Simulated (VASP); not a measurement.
Set up this calculation in VASP 6.6.1, as the native input.

```
Task                   : relaxation of cell and atoms
Functional             : PBE
Potentials or basis    : VASP PAW PBE potentials, release 64 (Nb_sv, Fe, N)
Cutoff                 : 600 eV
k mesh                 : 6 × 6 × 14
Occupations            : gaussian, width 0.1 eV
Spin                   : no spin polarisation
Dipole correction      : no
Further INCAR settings : ALGO = Normal; EDIFF = 1e-06; IBRION = 2; EDIFFG = -0.01; NSW = 100; ISIF = 3
```

The structure of NbFe2N3 lies in POSCAR:

```
NbFe2N3
1.0
    5.8077702812      0.0000000000      0.0000000000
   -2.9038851406      5.0296766029      0.0000000000
    0.0000000000      0.0000000000      2.6130503703
Nb Fe N
1 2 3
Direct
    0.0000000000      0.0000000000      0.5000000000
    0.3333333333      0.6666666667      0.0000000000
    0.6666666667      0.3333333333      0.0000000000
    0.5000000000      0.0000000000      0.0000000000
    0.0000000000      0.5000000000      0.0000000000
    0.5000000000      0.5000000000      0.0000000000
```

The input as run:

INCAR

```
SYSTEM = NbFe2N3
PREC = Accurate
ENCUT = 600
EDIFF = 1E-6
ISMEAR = 0
SIGMA = 0.1
LREAL = .False.
LASPH = .True.
NELM = 60
ALGO = Normal
ISIF = 3
LWAVE = .False.
LCHARG = .False.
GGA = PE
IBRION = 2
NSW = 100
EDIFFG = -0.01
```

KPOINTS

```
regular mesh
0
Gamma
  6 6 14
  0 0 0
```

Potentials or basis: VASP PAW PBE potentials, release 64 (Nb_sv, Fe, N).

The run is started by

```bash
$ cat potpaw_PBE.64/Nb_sv/POTCAR potpaw_PBE.64/Fe/POTCAR potpaw_PBE.64/N/POTCAR > POTCAR
$ mpirun -np 1 vasp_std > vasp.out
```

It gave:

```json
{"Relaxed volume": "12.82 Å³/atom", "Relaxed cell": "a = 5.828 Å, b = 5.828 Å, c = 2.615 Å, α = 90.00°, β = 90.00°, γ = 120.00°", "Space group after relaxing (to 0.05 Å)": "P6/mmm (No. 191)", "Energy gained by relaxing": "0.7 meV/atom", "Ionic steps": "3", "Pressure after relaxing": "0.0 GPa", "Band gap on the k mesh": "zero (band 22 reaches 6.58 eV, above the bottom of band 23 at 5.11 eV)"}
```

Caveat: the run has no spin polarisation.

It took 2.5 min on 1 thread of Intel(R) Xeon(R) 6975P-C (Granite Rapids), on a shared host, peak memory 0.33 GiB.
